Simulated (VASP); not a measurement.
A run of VASP 6.6.1:

Contents of INCAR:

```
SYSTEM = Bi
  PREC = Accurate
  ENCUT = 400
  EDIFF = 1E-6
  ISMEAR = -1
  SIGMA = 0.08
  LREAL = .FALSE.
  LASPH = .TRUE.
  NELM = 120
  ALGO = Normal
  ISIF = 2
  LWAVE = .FALSE.
  LCHARG = .TRUE.
  GGA = PE
  LELF = .TRUE.
  LVHAR = .TRUE.
  NBANDS = 38
  GGA_COMPAT = .FALSE.
```

File KPOINTS:

```
Automatic mesh
0
G
  3 5 5
  0 0 0
```

File POSCAR:

```
Bi
1.0
    4.5350000000      2.6182834708      7.8760000000
   -2.2675000000      1.3091417354      3.9380000000
    0.0000000000     -2.6182834708      3.9380000000
Bi
4
Direct
    0.1120653897      0.2240694785      0.2592380356
    0.6202659459      0.2112286944      0.2483028978
    0.3923787436      0.7879155908      0.7380262619
    0.8752898908      0.7767861764      0.7544329246
```

Potentials or basis: VASP PAW PBE potentials, release 64 (Bi_d).

The run is started by

```sh
$ cat potpaw_PBE.64/Bi_d/POTCAR > POTCAR
$ mpirun -np 1 vasp_std > vasp.out
```

Hardware: 1 thread of Intel Xeon 8259CL, with other jobs on the host.

Task: How long does it take, and how much memory?

Result: It took 3.6 min on 1 thread of Intel Xeon 8259CL (shared host), peak memory 0.27 GiB. Counts: scf iterations 11, k points 38.
